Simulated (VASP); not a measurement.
# Ti2SnS (P6_3/mmc) in VASP: a series of runs

Ti2SnS is run at these levels: PBE, PBE+D3(BJ); tasks: single point.

Everything below comes from runs of VASP 6.6.1. Logs are shortened: lines on timing, memory, paths and dates and some standing lists are left out, and cuts for length are marked.

## 1. The cell of the first run

The structure is hexagonal, space group P6_3/mmc (No. 194). Conventional cell: a = 3.506 Å, b = 3.506 Å, c = 13.466 Å, α = 90.00°, β = 90.00°, γ = 120.00°. Within 3.1 Å of Ti (site symmetry 3m) lie 3 S at 2.38 Å and 3 Sn at 2.92 Å. Within 4.0 Å of Sn (site symmetry -6m2) lie 6 Ti at 2.92 Å and 6 Sn at 3.51 Å and 6 S at 3.93 Å. S (site symmetry -3m) has 6 Ti at 2.38 Å within 3.1 Å.

## 2. Single point, PBE

Contents of INCAR:

```
PREC = Accurate
ENCUT = 500
EDIFF = 1E-6
ISMEAR = -1
SIGMA = 0.15
LREAL = F
LASPH = T
NELM = 120
ALGO = Normal
ISIF = 2
LWAVE = F
LCHARG = T
GGA = PE
LELF = T
LVHAR = T
NBANDS = 54
GGA_COMPAT = F
```

Contents of KPOINTS:

```
Automatic mesh
0
Gamma
  12 12 4
```

Contents of POSCAR:

```
Ti2SnS
1.0
    3.5059663629      0.0000000000      0.0000000000
   -1.7529831815      3.0362559351      0.0000000000
    0.0000000000      0.0000000000     13.4664854832
Ti Sn S
4 2 2
Direct
    0.6666666667      0.3333333333      0.9067246406
    0.3333333333      0.6666666667      0.0932753594
    0.3333333333      0.6666666667      0.4067246406
    0.6666666667      0.3333333333      0.5932753594
    0.6666666667      0.3333333333      0.2500000000
    0.3333333333      0.6666666667      0.7500000000
    0.0000000000      0.0000000000      0.0000000000
    0.0000000000      0.0000000000      0.5000000000
```

Potentials or basis: VASP PAW PBE potentials, release 64 (Ti_sv, Sn_d, S).

Launch:

```
cat potpaw_PBE.64/Ti_sv/POTCAR potpaw_PBE.64/Sn_d/POTCAR potpaw_PBE.64/S/POTCAR > POTCAR
mpirun -np 1 vasp_std > vasp.out
```

OUTCAR:

```text
PREC = Accurate
   ENCUT = 500
   EDIFF = 1E-6
   ISMEAR = -1
   LREAL = F
   LASPH = T
   NELM = 120
   ISIF = 2
   GGA = PE

 ion  position               nearest neighbor table
   1  0.667  0.333  0.907-   7 2.38   7 2.38   7 2.38   6 2.92   6 2.92   6 2.92
   2  0.333  0.667  0.093-   7 2.38   7 2.38   7 2.38   5 2.92   5 2.92   5 2.92
   3  0.333  0.667  0.407-   8 2.38   8 2.38   8 2.38   5 2.92   5 2.92   5 2.92
   4  0.667  0.333  0.593-   8 2.38   8 2.38   8 2.38   6 2.92   6 2.92   6 2.92
   5  0.667  0.333  0.250-   2 2.92   3 2.92   2 2.92   3 2.92   2 2.92   3 2.92
   6  0.333  0.667  0.750-   1 2.92   4 2.92   1 2.92   4 2.92   1 2.92   4 2.92
   7  0.000  0.000  0.000-   1 2.38   2 2.38   1 2.38   2 2.38   1 2.38   2 2.38
   8  0.000  0.000  0.500-   3 2.38   4 2.38   4 2.38   3 2.38   4 2.38   3 2.38

  LATTYP: Found a hexagonal cell.
 ALAT       =     3.5059663629
 C/A-ratio  =     3.8410195904

  Lattice vectors:

 A1 = (   3.5059663629,   0.0000000000,   0.0000000000)
 A2 = (  -1.7529831815,   3.0362559351,   0.0000000000)
 A3 = (   0.0000000000,   0.0000000000,  13.4664854832)

Analysis of symmetry for initial positions (statically):
=====================================================================
 Subroutine PRICEL returns:
 Original cell was already a primitive cell.

 Routine SETGRP: Setting up the symmetry group for a
 hexagonal supercell.

 Subroutine GETGRP returns: Found 24 space group operations
 (whereof 12 operations were pure point group operations)
 out of a pool of 24 trial point group operations.

The static configuration has the point symmetry D_3d.
 The point group associated with its full space group is D_6h.

Analysis of symmetry for dynamics (positions and initial velocities):
=====================================================================
 Subroutine PRICEL returns:
 Original cell was already a primitive cell.

 Routine SETGRP: Setting up the symmetry group for a
 hexagonal supercell.

 Subroutine GETGRP returns: Found 24 space group operations
 (whereof 12 operations were pure point group operations)
 out of a pool of 24 trial point group operations.

The dynamic configuration has the point symmetry D_3d.
 The point group associated with its full space group is D_6h.

 Subroutine INISYM returns: Found 24 space group operations
 (whereof 12 operations are pure point group operations),
 and found     1 'primitive' translations

----------------------------------------------------------------------------------------

                                     Primitive cell

  volume of cell :     143.3509

  direct lattice vectors                    reciprocal lattice vectors
     3.505966363  0.000000000  0.000000000     0.285228065  0.164676500  0.000000000
    -1.752983182  3.036255935  0.000000000     0.000000000  0.329353000  0.000000000
     0.000000000  0.000000000 13.466485483     0.000000000  0.000000000  0.074258425

  length of vectors
     3.505966363  3.505966363 13.466485483     0.329353000  0.329353000  0.074258425

  position of ions in fractional coordinates (direct lattice)
     0.666666667  0.333333333  0.906724641
     0.333333333  0.666666667  0.093275359
     0.333333333  0.666666667  0.406724641
     0.666666667  0.333333333  0.593275359
     0.666666667  0.333333333  0.250000000
     0.333333333  0.666666667  0.750000000
     0.000000000  0.000000000  0.000000000
     0.000000000  0.000000000  0.500000000

  ion indices of the primitive-cell ions
   primitive index   ion index
                 1           1
                 2           2
                 3           3
                 4           4
                 5           5
                 6           6
                 7           7
                 8           8

----------------------------------------------------------------------------------------

 KPOINTS: Automatic mesh

Automatic generation of k-mesh.
 Grid dimensions read from file:
 generate k-points for:   12   12    4

 Generating k-lattice:

  Cartesian coordinates                     Fractional coordinates (reciprocal lattice)
     0.023769005  0.013723042  0.000000000     0.083333333  0.000000000  0.000000000
     0.000000000  0.027446083  0.000000000     0.000000000  0.083333333  0.000000000
     0.000000000  0.000000000  0.018564606     0.000000000  0.000000000  0.250000000

  Length of vectors
     0.027446083  0.027446083  0.018564606

  Shift w.r.t. Gamma in fractional coordinates (k-lattice)
     0.000000000  0.000000000  0.000000000

 Subroutine IBZKPT returns following result:
 ===========================================

 Found     57 irreducible k-points:

 Following reciprocal coordinates:
            Coordinates               Weight
  0.000000  0.000000  0.000000      1.000000
  0.083333 -0.000000  0.000000      6.000000
  0.166667  0.000000  0.000000      6.000000
  0.250000  0.000000  0.000000      6.000000
  0.333333  0.000000  0.000000      6.000000
  0.416667  0.000000  0.000000      6.000000
[... 16 lines left out ...]
  0.250000  0.000000  0.250000     12.000000
  0.333333  0.000000  0.250000     12.000000
 [... further k-points ...]
   k-points           NKPTS =     57   k-points in BZ     NKDIM =     57   number of bands    NBANDS=     54
   number of dos      NEDOS =    301   number of ions     NIONS =      8
   total plane-waves  NPLWV =  76832
   dimension x,y,z NGX =    28 NGY =   28 NGZ =   98
   dimension x,y,z NGXF=    56 NGYF=   56 NGZF=  196
   ions per type =               4   2   2
   NGX,Y,Z   is equivalent  to a cutoff of  13.28, 13.28, 12.10 a.u.
   NGXF,Y,Z  is equivalent  to a cutoff of  26.55, 26.55, 24.20 a.u.
 SYSTEM =  unknown system
   PREC   = accura    normal or accurate (medium, high low for compatibility)
   ISTART =      0    job   : 0-new  1-cont  2-samecut
   ICHARG =      2    charge: 1-file 2-atom 10-const
   ISPIN  =      1    spin polarized calculation?
   LNONCOLLINEAR =      F non collinear calculations
   LSORBIT =      F    spin-orbit coupling
   LASPH  =      T    aspherical Exc in radial PAW
   ENCUT  =  500.0 eV  36.75 Ry    6.06 a.u.   6.39  6.39 24.55*2*pi/ulx,y,z
   NELM   =    120;   NELMIN=  2; NELMDL= -5     # of ELM steps
   EDIFF  = 0.1E-05   stopping-criterion for ELM
   LREAL  =      F    real-space projection
   EDIFFG = 0.1E-04   stopping-criterion for IOM
   NSW    =      0    number of steps for IOM
   IBRION =     -1    ionic relax: 0-MD 1-quasi-New 2-CG
   NFREE  =      0    steps in history (QN), initial steepest desc. (CG)
   ISIF   =      2    stress and relaxation
   ISYM   =      2    0-nonsym 1-usesym 2-fastsym
   POTIM  = 0.5000    time-step for ionic-motion
   TEBEG  =    0.0;   TEEND  =   0.0 temperature during run
   PSTRESS=    0.0 pullay stress
   NELECT =      88.0000    total number of electrons
   NUPDOWN=      -1.0000    fix difference up-down
   EMIN   =  10.00;   EMAX   =-10.00  energy-range for DOS
   EFERMI =   0.00;   METHOD = LEGACY
   ISMEAR =    -1;   SIGMA  =   0.15  broadening in eV -4-tet -1-fermi 0-gaus
   EFERMI_NEDOS =   21; number of points for ismear=-14 and -15
   IALGO  =     38    algorithm
   IMIX   =      4    mixing-type and parameters
     AMIX     =   0.40;   BMIX     =  1.00
     AMIX_MAG =   1.60;   BMIX_MAG =  1.00
  volume/ion in A,a.u.               =      17.92       120.92
  Fermi-wavevector in a.u.,A,eV,Ry     =   1.391347  2.629265 26.338807  1.935848
  Thomas-Fermi vector in A             =   2.515195
   LORBIT       =      0    0 simple, 1 ext, 2 COOP (PROOUT), +10 PAW based schemes
   GGA     = PE    functional components
   LHFCALC =     F    Hartree Fock is set to
   AEXX    =    0.0000 exact exchange contribution
   IVDW    =     0    specifies the selected vdW correction
   LEPSILON=     F    determine dielectric tensor
   LRPA    =     F    only Hartree local field effects (RPA)
 non-spin polarized calculation
  energy-cutoff  :      500.00
  volume of cell :      143.35
 maximum number of plane-waves:      3683
 NGX is ok and might be reduce to    28

 number of electron      87.9999984 magnetization

 Free energy of the ion-electron system (eV)
  ---------------------------------------------------
  ext. energy  EPLUGINS =         0.00000000
  ---------------------------------------------------
  free energy    TOTEN  =       -54.49498211 eV

  energy without entropy =      -54.05405594  energy(sigma->0) =      -54.27451903

 E-fermi :   9.4963     XC(G=0): -11.3214

 val. band max:        9.4930347762   @ k =   0.2500   0.1667   0.2500
 cond. band min:       9.5060714486   @ k =   0.0833  -0.0000   0.2500
 fundamental gap:      0.0130366723
 Fermi energy:         9.4963104718

 k-point     1 :       0.0000    0.0000    0.0000
  band No.  band energies     occupation
      1     -47.7403      2.00000
      2     -47.7401      2.00000
      3     -47.7196      2.00000
      4     -47.7194      2.00000
      5     -24.1110      2.00000
      6     -24.1058      2.00000
[... 46 lines left out ...]
     53      11.1207      0.00004
     54      11.2334      0.00002

 k-point     2 :       0.0833   -0.0000    0.0000
  band No.  band energies     occupation
      1     -47.7394      2.00000
      2     -47.7392      2.00000
      3     -47.7193      2.00000
      4     -47.7191      2.00000
      5     -24.1097      2.00000
      6     -24.1049      2.00000
[... 46 lines left out ...]
     53      11.2832      0.00001
     54      11.4288      0.00001

 k-point     3 :       0.1667    0.0000    0.0000
  band No.  band energies     occupation
      1     -47.7369      2.00000
      2     -47.7367      2.00000
      3     -47.7186      2.00000
      4     -47.7185      2.00000
      5     -24.1079      2.00000
      6     -24.1042      2.00000
[... 46 lines left out ...]
     53      11.4954      0.00000
     54      11.6361      0.00000
[... 1084 lines left out ...]
 k-point    23 :       0.2500    0.0000    0.2500
  band No.  band energies     occupation
      1     -47.7332      2.00000
      2     -47.7331      2.00000
      3     -47.7178      2.00000
      4     -47.7177      2.00000
      5     -24.1121      2.00000
      6     -24.1107      2.00000
[... 46 lines left out ...]
     53      11.2623      0.00002
     54      11.4642      0.00000

 k-point    24 :       0.3333    0.0000    0.2500
  band No.  band energies     occupation
      1     -47.7292      2.00000
      2     -47.7291      2.00000
      3     -47.7174      2.00000
      4     -47.7173      2.00000
      5     -24.1286      2.00000
      6     -24.1277      2.00000
[... 46 lines left out ...]
     53      11.1311      0.00004
     54      11.3285      0.00001

 [... further k-points ...]

------------------------ aborting loop because EDIFF is reached ----------------------------------------

  FORCE on cell =-STRESS in cart. coord.  units (eV):
  Direction    XX          YY          ZZ          XY          YZ          ZX
  --------------------------------------------------------------------------------------
  -------------------------------------------------------------------------------------
  Total        0.0697139      0.0697139      0.0468263     -0.0000000      0.0000000     -0.0000000
  in kB        0.7791650      0.7791650      0.5233596     -0.0000000      0.0000000     -0.0000000
  external PRESSURE =       0.6938966 kB  Pullay stress =       0.0000000 kB

 VOLUME and BASIS-vectors are now :
 -----------------------------------------------------------------------------
  energy-cutoff  :      500.00
  volume of cell :      143.35
      direct lattice vectors                 reciprocal lattice vectors
     3.505966363  0.000000000  0.000000000     0.285228065  0.164676500  0.000000000
    -1.752983182  3.036255935  0.000000000     0.000000000  0.329353000  0.000000000
     0.000000000  0.000000000 13.466485483     0.000000000  0.000000000  0.074258425

 POSITION                                       TOTAL-FORCE (eV/Angst)
 -----------------------------------------------------------------------------------
      1.75298      1.01209     12.21039        -0.000000     -0.000000     -0.019207
     -0.00000      2.02417      1.25609         0.000000      0.000000      0.019207
     -0.00000      2.02417      5.47715         0.000000      0.000000     -0.019207
      1.75298      1.01209      7.98933         0.000000     -0.000000      0.019207
      1.75298      1.01209      3.36662        -0.000000      0.000000      0.000000
     -0.00000      2.02417     10.09986        -0.000000     -0.000000      0.000000
      0.00000      0.00000      0.00000         0.000000      0.000000      0.000000
      0.00000      0.00000      6.73324        -0.000000      0.000000      0.000000
 -----------------------------------------------------------------------------------
    total drift:                                0.000000     -0.000000      0.000000

  FREE ENERGIE OF THE ION-ELECTRON SYSTEM (eV)
  ---------------------------------------------------
  free  energy   TOTEN  =       -54.4949821120 eV

  energy  without entropy=      -54.0540559396  energy(sigma->0) =      -54.27451903
```

Run time: 11 min. Hardware: 1 thread of Oxide Virtual Turin-like, shared host; peak memory 0.45 GiB.

What came out:

```
Free energy            : -54.4950 eV
Pressure               : 0.1 GPa
Largest force          : 0.019 eV/Å
Band gap on the k mesh : zero (bands 44 and 45 overlap by 0.93 eV)
```

Forces in eV/Å, atoms in the order of the input:
```
Ti   0.000  0.000 -0.019
Ti   0.000  0.000  0.019
Ti   0.000  0.000 -0.019
Ti   0.000  0.000  0.019
Sn   0.000  0.000  0.000
Sn   0.000  0.000  0.000
S    0.000  0.000  0.000
S    0.000  0.000  0.000
```

Caveat: spin-orbit coupling is left out, which moves the levels of the heavy elements.

(Part 1 of 2 ends here.)
